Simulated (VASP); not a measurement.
# Be2C (Fm-3m) in VASP: a series of runs, part 2 of 2

VASP 6.6.1. The steps go on from the part before.

## 4. Elastic constants, PBEsol

This run uses another cell than the first one, of 6.64 Å³/atom.

The input, INCAR:

```
  PREC = Accurate
  ENCUT = 600
  EDIFF = 1E-8
  ISMEAR = 0
  SIGMA = 0.01
  LREAL = False
  LASPH = True
  NELM = 120
  ALGO = Normal
  ISIF = 3
  LWAVE = False
  LCHARG = False
  GGA = PS
  IBRION = 6
  NFREE = 2
  POTIM = 0.015
  NSW = 1
  GGA_COMPAT = False
```

The input, KPOINTS:

```
Automatic mesh
0
Gamma
  8 8 8
```

The input, POSCAR:

```
Be2C
1.0
    0.0000000000      2.1518771097      2.1518771097
    2.1518771097      0.0000000000      2.1518771097
    2.1518771097      2.1518771097      0.0000000000
Be C
2 1
Direct
    0.2500000000      0.2500000000      0.2500000000
    0.7500000000      0.7500000000      0.7500000000
    0.0000000000      0.0000000000      0.0000000000
```

Potentials or basis: VASP PAW PBE potentials, release 64 (Be, C).

The run is started by

```bash
$ cat potpaw_PBE.64/Be/POTCAR potpaw_PBE.64/C/POTCAR > POTCAR
$ mpirun -np 1 vasp_std > vasp.out
```

OUTCAR:

```text
PREC = Accurate
   ENCUT = 600
   EDIFF = 1E-8
   ISMEAR = 0
   LREAL = False
   LASPH = True
   NELM = 120
   ISIF = 3
   GGA = PS
   IBRION = 6
   NFREE = 2
   POTIM = 0.015
   NSW = 1

 ion  position               nearest neighbor table
   1  0.250  0.250  0.250-   3 1.86   3 1.86   3 1.86   3 1.86   2 2.15   2 2.15   2 2.15   2 2.15
                             2 2.15   2 2.15
   2  0.750  0.750  0.750-   3 1.86   3 1.86   3 1.86   3 1.86   1 2.15   1 2.15   1 2.15   1 2.15
                             1 2.15   1 2.15
   3  0.000  0.000  0.000-   2 1.86   2 1.86   2 1.86   1 1.86   2 1.86   1 1.86   1 1.86   1 1.86

  LATTYP: Found a face centered cubic cell.
 ALAT       =     4.3037542194

  Lattice vectors:

 A1 = (   0.0000000000,   2.1518771097,   2.1518771097)
 A2 = (   2.1518771097,   0.0000000000,   2.1518771097)
 A3 = (   2.1518771097,   2.1518771097,   0.0000000000)

Analysis of symmetry for initial positions (statically):
=====================================================================
 Subroutine PRICEL returns:
 Original cell was already a primitive cell.

 Routine SETGRP: Setting up the symmetry group for a
 face centered cubic supercell.

 Subroutine GETGRP returns: Found 48 space group operations
 (whereof 48 operations were pure point group operations)
 out of a pool of 48 trial point group operations.

The static configuration has the point symmetry O_h .

[... 641 lines left out ...]
  external PRESSURE =      16.0902017 kB  Pullay stress =       0.0000000 kB
[... 18 lines left out ...]
  FREE ENERGIE OF THE ION-ELECTRON SYSTEM (eV)
  ---------------------------------------------------
  free  energy   TOTEN  =       -18.4103366900 eV

  energy  without entropy=      -18.4103366900  energy(sigma->0) =      -18.41033669

 INTERNAL STRAIN TENSORS FROM STRAINED CELLS
 ============================================

 INTERNAL STRAIN TENSOR FOR ION    1 for displacements in x,y,z  (eV/Angst):
          X           Y           Z          XY          YZ          ZX
  --------------------------------------------------------------------------------
  x     0.00000    -0.00000     0.00000     0.00000     1.31710    -0.00000
  y    -0.00000    -0.00000     0.00000    -0.00000     0.00000     1.31716
  z    -0.00000     0.00000    -0.00000     1.31709     0.00000    -0.00000

 INTERNAL STRAIN TENSORS FROM DISPLACED ATOMS
 ============================================

 INTERNAL STRAIN TENSOR FOR ION    1 for displacements in x,y,z  (eV/Angst):
          X           Y           Z          XY          YZ          ZX
  --------------------------------------------------------------------------------
  x     0.00000    -0.00000    -0.00000     0.00000     1.31904     0.00000
  y    -0.00000     0.00000    -0.00000     0.00000     0.00000     1.31904
  z    -0.00000    -0.00000     0.00000     1.31904     0.00000     0.00000

 INTERNAL STRAIN TENSOR FOR ION    3 for displacements in x,y,z  (eV/Angst):
          X           Y           Z          XY          YZ          ZX
  --------------------------------------------------------------------------------
  x     0.00000     0.00000     0.00000     0.00000     0.00000     0.00000
  y     0.00000     0.00000     0.00000     0.00000     0.00000     0.00000
  z     0.00000     0.00000     0.00000     0.00000     0.00000     0.00000

 Eigenvectors and eigenvalues of the dynamical matrix
 ----------------------------------------------------

   1 f  =   21.440251 THz   134.713067 2PiTHz  715.169777 cm-1    88.669712 meV
             X         Y         Z           dx          dy          dz
      1.075939  1.075939  1.075939    -0.033688   -0.701100   -0.085579
      3.227816  3.227816  3.227816     0.033688    0.701100    0.085579
      0.000000  0.000000  0.000000     0.000000   -0.000000    0.000000
[... 43 lines left out ...]
   9 f/i=    0.002025 THz     0.012723 2PiTHz    0.067544 cm-1     0.008374 meV
             X         Y         Z           dx          dy          dz
      1.075939  1.075939  1.075939    -0.297718    0.188952   -0.419254
      3.227816  3.227816  3.227816    -0.297718    0.188952   -0.419254
      0.000000  0.000000  0.000000    -0.343613    0.218080   -0.483885

--------------------------------------------------------------------------------------------------------

 ELASTIC MODULI CONTR FROM IONIC RELAXATION (kBar)
 Direction    XX          YY          ZZ          XY          YZ          ZX
 --------------------------------------------------------------------------------
 XX          -0.0000      0.0000     -0.0000      0.0000     -0.0000      0.0000
 YY           0.0000     -0.0000      0.0000      0.0000      0.0000     -0.0000
 ZZ          -0.0000      0.0000     -0.0000     -0.0000      0.0000      0.0000
 XY           0.0000      0.0000     -0.0000    -16.5025     -0.0000      0.0000
 YZ          -0.0000      0.0000      0.0000     -0.0000    -16.5025      0.0000
 ZX           0.0000     -0.0000      0.0000      0.0000      0.0000    -16.5025
 --------------------------------------------------------------------------------

 TOTAL ELASTIC MODULI (kBar)
 Direction    XX          YY          ZZ          XY          YZ          ZX
 --------------------------------------------------------------------------------
 XX        5853.1301    205.2491    205.2491     -0.0000      0.0000      0.0000
 YY         205.2491   5853.1301    205.2491      0.0000      0.0000     -0.0000
 ZZ         205.2491    205.2491   5853.1301     -0.0000      0.0000     -0.0000
 XY          -0.0000      0.0000     -0.0000   2161.5258     -0.0000      0.0000
 YZ           0.0000      0.0000      0.0000     -0.0000   2161.5258      0.0000
 ZX           0.0000     -0.0000     -0.0000      0.0000      0.0000   2161.5258
 --------------------------------------------------------------------------------
```

Run time: 2.9 min. Hardware: 1 thread of AMD EPYC 7R43 (Zen 3), shared host; peak memory 0.16 GiB.

What came out:

```yaml
Elastic_constants_C11_C12_C44: 587, 22, 216 GPa
Voigt_bulk_modulus: 210 GPa
Highest_phonon_frequency_at_Γ: 715 cm⁻¹
```

Phonon frequencies in cm⁻¹ (negative: imaginary):
| q point | frequencies |
| --- | --- |
| (0.000, 0.000, 0.000) | 0 0 0 662 662 662 715 715 715 |

Elastic tensor in Voigt notation (GPa, in the Cartesian axes of the cell as first typed):
```
587  22  22   0   0   0
 22 587  22   0   0   0
 22  22 587   0   0   0
  0   0   0 216   0   0
  0   0   0   0 216   0
  0   0   0   0   0 216
```

Clamped-ion elastic tensor (GPa):
```
587  22  22   0   0   0
 22 587  22   0   0   0
 22  22 587   0   0   0
  0   0   0 218   0   0
  0   0   0   0 218   0
  0   0   0   0   0 218
```

Pressure term: the cell is under a pressure of 1.6 GPa, the mean of the first three numbers on the first "in kB" line of OUTCAR. By the convention of its IBRION = 6 tables, VASP leaves the pressure out of the nine constants of the upper-left block (C11, C12, …, C33). The slopes of stress against strain, which give the moduli and decide stability, include it. So 1.6 GPa was added to those nine, and the others, such as C44, are unchanged. That makes C11 587 GPa in place of 585, and the Voigt bulk modulus 210 GPa in place of 209. The table in the OUTCAR excerpt is as VASP printed it.

Caveat: the cell is under stress, which shifts elastic constants; the PAW data sets were made with another functional, which shifts forces and pressure a little.

## 5. Elastic constants, PBEsol

This run uses another cell than the first one, of 6.68 Å³/atom.

The input, INCAR:

```
  ALGO = Normal
  EDIFF = 1E-8
  ENCUT = 600
  GGA = PS
  GGA_COMPAT = False
  IBRION = 6
  ISIF = 3
  ISMEAR = 0
  LASPH = True
  LCHARG = False
  LREAL = False
  LWAVE = False
  NBANDS = 11
  NELM = 120
  NFREE = 2
  NSW = 1
  POTIM = 0.015
  PREC = Accurate
  SIGMA = 0.01
```

The input, KPOINTS:

```
k-points
0
Gamma
  8 8 8
```

The input, POSCAR:

```
Be2C
1.0
    0.0000000000      2.1553775933      2.1553775933
    2.1553775933      0.0000000000      2.1553775933
    2.1553775933      2.1553775933      0.0000000000
Be C
2 1
Direct
    0.2500000000      0.2500000000      0.2500000000
    0.7500000000      0.7500000000      0.7500000000
    0.0000000000      0.0000000000      0.0000000000
```

The run is started by

```bash
$ cat potpaw_PBE.64/Be/POTCAR potpaw_PBE.64/C/POTCAR > POTCAR
$ mpirun -np 1 vasp_std > vasp.out
```

Run time: 4 min. Hardware: 1 thread of AMD EPYC 7R43 (Zen 3), shared host; peak memory 0.15 GiB.

It converged, with:

```
Elastic constants C11, C12, C44 : 581, 20, 213 GPa
Voigt bulk modulus              : 207 GPa
Highest phonon frequency at Γ   : 711 cm⁻¹
```

Phonon frequencies in cm⁻¹ (negative: imaginary):
```csv
q point,frequencies
"(0.000, 0.000, 0.000)",0 0 0 657 657 657 711 711 711
```

Elastic tensor in Voigt notation (GPa, in the Cartesian axes of the cell as first typed):
```
581  20  20   0   0   0
 20 581  20   0   0   0
 20  20 581   0   0   0
  0   0   0 213   0   0
  0   0   0   0 213   0
  0   0   0   0   0 213
```

Clamped-ion elastic tensor (GPa):
```
581  20  20   0   0   0
 20 581  20   0   0   0
 20  20 581   0   0   0
  0   0   0 215   0   0
  0   0   0   0 215   0
  0   0   0   0   0 215
```

Pressure term: here the cell is under a pressure of 0.56 GPa, so 0.56 GPa was added to the nine constants of the upper-left block (C11, C12, …, C33). That makes C11 581 GPa in place of 580, and the Voigt bulk modulus 207 GPa in place of 206.

Caveat: the PAW data sets were made with another functional, which shifts forces and pressure a little.
